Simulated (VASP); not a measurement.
# SnGe: single point with PBEsol

The system is SnGe.

```
Ge Sn
1.0
     3.26975   -3.26975    0.00000
     0.00000    0.00000    6.53950
    -2.89179   -2.89179    0.00000
Ge Sn
2 2
Direct
  0.99815 0.00089 0.99016
  0.51414 0.75993 0.97190
  0.00259 0.26505 0.43876
  0.49088 0.49364 0.45619
```

* Program: VASP 6.6.1
* Task: single point
* Functional: PBEsol
* Potentials or basis: VASP PAW PBE potentials, release 64 (Ge_d, Sn_d)
* Cutoff: 410 eV
* k mesh: 4 × 3 × 4
* Occupations: tetrahedron
* Spin: no spin polarisation
* Dipole correction: no
* Further INCAR settings: ALGO = Normal; EDIFF = 1e-06; NBANDS = 36

* Pressure: -1.8 GPa
* Largest force: 1.979 eV/Å
* Band gap on the k mesh: zero (bands 28 and 29 overlap by 0.98 eV)

Forces in eV/Å, atoms in the order of the input:
```
Ge   1.214  0.879 -1.293
Ge  -0.010  0.385  0.866
Sn  -1.363 -0.578 -0.639
Sn   0.159 -0.686  1.066
```

Stress tensor (GPa, compression positive):
```
-0.47  3.47 -0.69
 3.47 -0.47 -1.46
-0.69 -1.46 -4.31
```

Levels at points of the mesh, in eV from the Fermi level:
```
           k point  band 24  band 25  band 26  band 27  band 28  band 29  band 30  band 31  band 32  band 33
(0.00, 0.00, 0.00)    -2.72    -1.48    -1.47    -0.46     0.01     0.41     0.85     1.70     1.79     2.74
(0.50, 0.00, 0.00)    -5.97    -3.22    -3.15    -0.34    -0.29     2.31     2.47     3.84     3.90     4.49
(0.00, 0.00, 0.50)    -5.21    -3.34    -2.89    -1.41    -0.98     0.68     1.43     3.00     3.29     3.92
(0.50, 0.00, 0.50)    -7.16    -2.63    -2.53    -2.47    -2.37     0.17     0.42     1.07     1.30     6.31
```

Run time: 100 s on 1 thread of Intel Xeon 8481C (shared host), peak memory 0.23 GiB.

Caveat: the k points lie up to 0.38 Å⁻¹ apart, too coarse for converged energies and pressures of a metal; the PAW data sets were made with another functional, which shifts forces and pressure a little; spin-orbit coupling is left out, which moves the levels of the heavy elements; tetrahedron occupations give inexact forces and stress in metals.
